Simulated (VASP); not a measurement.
Wanted: the native input for a VASP 6.6.1 run.

- Task: single point
- Functional: LDA
- Potentials or basis: VASP PAW LDA potentials, release 64 (Sn_d, O_h)
- Cutoff: 1340 eV
- k mesh: 10 × 10 × 8
- Occupations: gaussian, width 0.15 eV
- Spin: no spin polarisation
- Dipole correction: no
- Further INCAR settings: ALGO = Normal; EDIFF = 1e-06; NBANDS = 28

The structure of SnO lies in POSCAR:

```
SnO
1.0
    3.8222000000      0.0000000000      0.0000000000
    0.0000000000      3.8222000000      0.0000000000
    0.0000000000      0.0000000000      4.7726000000
Sn O
2 2
Direct
    0.0000000000      0.5000000000      0.2455950842
    0.5000000000      0.0000000000      0.7544049158
    0.0000000000      0.0000000000      0.0000000000
    0.5000000000      0.5000000000      0.0000000000
```

These files were run (other wordings do the same):

INCAR

```
SYSTEM = SnO
PREC = Accurate
ENCUT = 1340
EDIFF = 1E-6
ISMEAR = 0
SIGMA = 0.15
LREAL = .False.
LASPH = .True.
NELM = 120
ALGO = Normal
ISIF = 2
LWAVE = .False.
LCHARG = .False.
NBANDS = 28
GGA_COMPAT = .False.
```

KPOINTS

```
Automatic mesh
0
Gamma
  10 10 8
  0 0 0
```

Potentials or basis: VASP PAW LDA potentials, release 64 (Sn_d, O_h).

Command:

```sh
$ cat potpaw_LDA.64/Sn_d/POTCAR potpaw_LDA.64/O_h/POTCAR > POTCAR
$ mpirun -np 1 vasp_std > vasp.out
```

Results of the run:

* Pressure: -4.7 GPa
* Largest force: 0.646 eV/Å
* Band gap on the k mesh: zero (bands 20 and 21 overlap by 0.06 eV)

Caveat: the cell stands under tension; semilocal functionals underestimate gaps, and a narrow one can read as zero; spin-orbit coupling is left out, which moves the levels of the heavy elements.

It took 11 min on 1 thread of AMD EPYC 9R45 96-Core Processor (Zen 5), with other jobs on the host, peak memory 0.75 GiB.
